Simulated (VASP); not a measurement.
# Co (P6_3/mmc) in VASP: further runs

Runs on Co. Level: PBE. Tasks: single point.

Everything below comes from runs of VASP 6.6.1. Logs are shortened: lines on timing, memory, paths and dates and some standing lists are left out, and cuts for length are marked.

## Step 1: The cell of the first run

It takes space group P6_3/mmc (No. 194, hexagonal). The conventional cell has a = 2.625 Å, b = 2.625 Å, c = 4.245 Å, α = 90.00°, β = 90.00°, γ = 120.00°. Co (site symmetry -6m2) has 12 Co at 2.61 to 2.62 Å within 3.4 Å.

## Step 2: Single point, PBE, collinear spin, ferromagnetic start (12.66 Å³/atom)

Input file INCAR:

```
PREC = Accurate
ENCUT = 520
EDIFF = 1E-6
ISMEAR = 0
SIGMA = 0.15
LREAL = F
LASPH = T
NELM = 150
ALGO = Fast
ISIF = 2
LWAVE = F
LCHARG = T
ISPIN = 2
MAGMOM = 1.1 1.1
LORBIT = 11
NUPDOWN = 2.2
LMAXMIX = 4
GGA = PE
LELF = T
LVHAR = T
NBANDS = 20
```

Input file KPOINTS:

```
regular mesh
0
Gamma
  24 24 12
```

Input file POSCAR:

```
Co
1.0
    2.6247115852      0.0000000000      0.0000000000
   -1.3123557926      2.2730669104      0.0000000000
    0.0000000000      0.0000000000      4.2449521042
Co
2
Direct
    0.6666666667      0.3333333333      0.2500000000
    0.3333333333      0.6666666667      0.7500000000
```

Potentials or basis: VASP PAW PBE potentials, release 64 (Co).

On the command line:

```sh
$ cat potpaw_PBE.64/Co/POTCAR > POTCAR
$ mpirun -np 1 vasp_std > vasp.out
```

OUTCAR:

```text
PREC = Accurate
   ENCUT = 520
   EDIFF = 1E-6
   ISMEAR = 0
   LREAL = F
   LASPH = T
   NELM = 150
   ISIF = 2
   ISPIN = 2
   LORBIT = 11
   NUPDOWN = 2.2
   GGA = PE

 ion  position               nearest neighbor table
   1  0.667  0.333  0.250-   2 2.61   2 2.61   2 2.61   2 2.61   2 2.61   2 2.61
   2  0.333  0.667  0.750-   1 2.61   1 2.61   1 2.61   1 2.61   1 2.61   1 2.61

  LATTYP: Found a hexagonal cell.
 ALAT       =     2.6247115852
 C/A-ratio  =     1.6173023079

  Lattice vectors:

 A1 = (   2.6247115852,   0.0000000000,   0.0000000000)
 A2 = (  -1.3123557926,   2.2730669104,   0.0000000000)
 A3 = (   0.0000000000,   0.0000000000,   4.2449521042)

Analysis of symmetry for initial positions (statically):
=====================================================================
 Subroutine PRICEL returns:
 Original cell was already a primitive cell.

 Routine SETGRP: Setting up the symmetry group for a
 hexagonal supercell.

 Subroutine GETGRP returns: Found 24 space group operations
 (whereof 12 operations were pure point group operations)
 out of a pool of 24 trial point group operations.

The static configuration has the point symmetry D_3d.
 The point group associated with its full space group is D_6h.

Analysis of symmetry for dynamics (positions and initial velocities):
=====================================================================
 Subroutine PRICEL returns:
 Original cell was already a primitive cell.

 Routine SETGRP: Setting up the symmetry group for a
 hexagonal supercell.

 Subroutine GETGRP returns: Found 24 space group operations
 (whereof 12 operations were pure point group operations)
 out of a pool of 24 trial point group operations.

The dynamic configuration has the point symmetry D_3d.
 The point group associated with its full space group is D_6h.

Analysis of structural, dynamic, and magnetic symmetry:
=====================================================================
 Subroutine PRICEL returns:
 Original cell was already a primitive cell.

 Routine SETGRP: Setting up the symmetry group for a
 hexagonal supercell.

 Subroutine GETGRP returns: Found 24 space group operations
 (whereof 12 operations were pure point group operations)
 out of a pool of 24 trial point group operations.

The overall configuration has the point symmetry D_3d.
[... 112 lines left out ...]
   NUPDOWN=       2.2000    fix difference up-down
   EMIN   =  10.00;   EMAX   =-10.00  energy-range for DOS
   EFERMI =   0.00;   METHOD = LEGACY
   ISMEAR =     0;   SIGMA  =   0.15  broadening in eV -4-tet -1-fermi 0-gaus
   EFERMI_NEDOS =   21; number of points for ismear=-14 and -15
   IALGO  =     68    algorithm
   IMIX   =      4    mixing-type and parameters
     AMIX     =   0.40;   BMIX     =  1.00
     AMIX_MAG =   1.60;   BMIX_MAG =  1.00
  volume/ion in A,a.u.               =      12.66        85.45
  Fermi-wavevector in a.u.,A,eV,Ry     =   1.460977  2.760847 29.041018  2.134455
  Thomas-Fermi vector in A             =   2.577363
   LORBIT       =     11    0 simple, 1 ext, 2 COOP (PROOUT), +10 PAW based schemes
   GGA     = PE    functional components
   LHFCALC =     F    Hartree Fock is set to
   AEXX    =    0.0000 exact exchange contribution
   IVDW    =     0    specifies the selected vdW correction
   LEPSILON=     F    determine dielectric tensor
   LRPA    =     F    only Hartree local field effects (RPA)
 spin polarized calculation
 RMM-DIIS sequential band-by-band and
 Gauss-broadening in eV      SIGMA  =   0.15
  energy-cutoff  :      520.00
  volume of cell :       25.33
 maximum number of plane-waves:       705
 NGX is ok and might be reduce to    20

 number of electron      17.9999985 magnetization       2.1999997

 Free energy of the ion-electron system (eV)
  ---------------------------------------------------
  ext. energy  EPLUGINS =         0.00000000
  ---------------------------------------------------
  free energy    TOTEN  =       -13.46803742 eV

  energy without entropy =      -13.40619883  energy(sigma->0) =      -13.43711812

 E-fermi :   8.2654     XC(G=0): -12.5242

 val. band max:        8.2637570657   @ k =   0.3333   0.1667   0.3333
 cond. band min:       7.6740915286   @ k =   0.2917   0.2500   0.4167
 fundamental gap:     -0.5896655371
 Fermi energy:         7.6734567067

 spin component 1

 k-point     1 :       0.0000    0.0000    0.0000
  band No.  band energies     occupation
      1       0.2345      1.00000
      2       3.9375      1.00000
      3       6.0711      1.00000
      4       6.1001      1.00000
      5       6.1001      1.00000
      6       6.3452      1.00000
[... 541 lines left out ...]
     19      28.6754      0.00000
     20      30.1311      0.00000

 [... further k-points ...]

 spin component 2

 k-point     1 :       0.0000    0.0000    0.0000
  band No.  band energies     occupation
      1       0.1384      1.00000
      2       4.5744      1.00000
      3       7.2177      1.00000
      4       7.2401      1.00000
      5       7.2401      1.00000
      6       7.5202      1.00000
[... 541 lines left out ...]
     19      28.4918      0.00000
     20      30.2697      0.00000

 [... further k-points ...]
[... 5 lines left out ...]
  --------------------------------------------------------------------------------------
  -------------------------------------------------------------------------------------
  Total       -4.3430007     -4.3430007     -4.5895950      0.0000000      0.0000000      0.0000000
  in kB     -274.7475841   -274.7475841   -290.3476703      0.0000000      0.0000000      0.0000000
  external PRESSURE =    -279.9476128 kB  Pullay stress =       0.0000000 kB

 VOLUME and BASIS-vectors are now :
 -----------------------------------------------------------------------------
  energy-cutoff  :      520.00
  volume of cell :       25.33
      direct lattice vectors                 reciprocal lattice vectors
     2.624711585  0.000000000  0.000000000     0.380994242  0.219967128  0.000000000
    -1.312355793  2.273066910  0.000000000     0.000000000  0.439934256  0.000000000
     0.000000000  0.000000000  4.244952104     0.000000000  0.000000000  0.235573918

 POSITION                                       TOTAL-FORCE (eV/Angst)
 -----------------------------------------------------------------------------------
      1.31236      0.75769      1.06124        -0.000000      0.000000      0.000000
     -0.00000      1.51538      3.18371         0.000000     -0.000000      0.000000
 -----------------------------------------------------------------------------------
    total drift:                               -0.000000      0.000000     -0.000000

  FREE ENERGIE OF THE ION-ELECTRON SYSTEM (eV)
  ---------------------------------------------------
  free  energy   TOTEN  =       -13.4680374153 eV

  energy  without entropy=      -13.4061988294  energy(sigma->0) =      -13.43711812

 total charge

# of ion       s       p       d       tot
------------------------------------------
    1        0.421   0.392   7.206   8.019
    2        0.421   0.392   7.206   8.019
--------------------------------------------------
tot          0.843   0.785  14.411  16.038

 magnetization (x)

# of ion       s       p       d       tot
------------------------------------------
    1       -0.016  -0.048   1.214   1.150
    2       -0.016  -0.048   1.214   1.150
--------------------------------------------------
tot         -0.033  -0.096   2.429   2.301
```

stdout:

```text
POSCAR found type information on POSCAR Co
 POSCAR found :  1 types and       2 ions
 scaLAPACK will be used
 LDA part: xc-table for (Slater+PW92), standard interpolation
 POSCAR, INCAR and KPOINTS ok, starting setup
 FFT: planning ... GRIDC
 FFT: planning ... GRID_SOFT
 FFT: planning ... GRID
 WAVECAR not read
 entering main loop
WARNING in EDDRMM: call to ZHEGV failed, returncode =   8  4     18
WARNING in EDDRMM: call to ZHEGV failed, returncode =   8  4     20
WARNING in EDDRMM: call to ZHEGV failed, returncode =   8  4     20
WARNING in EDDRMM: call to ZHEGV failed, returncode =   6  3     19
WARNING in EDDRMM: call to ZHEGV failed, returncode =   8  4     19
WARNING in EDDRMM: call to ZHEGV failed, returncode =   8  4     19
WARNING in EDDRMM: call to ZHEGV failed, returncode =   8  4     19
WARNING in EDDRMM: call to ZHEGV failed, returncode =   8  4     19
WARNING in EDDRMM: call to ZHEGV failed, returncode =   6  3     17
WARNING in EDDRMM: call to ZHEGV failed, returncode =   8  4     19
WARNING in EDDRMM: call to ZHEGV failed, returncode =   8  4     20
```

It took 6.8 min on 1 thread of Intel Xeon 8481C, shared host; peak memory 0.39 GiB.

What came out:

```yaml
Free_energy: -13.4680 eV
Pressure: -28.0 GPa
Net_moment: 2.20 μB per cell
Site_moments: Co +1.15 μB
Valence_electrons_inside_the_program's_atomic_spheres: Co 8.02
```

Caveat: the cell stands under tension; the total moment is fixed, so each spin has its own Fermi level and the state may be an excited one.

(Continued in part 2 of 2.)
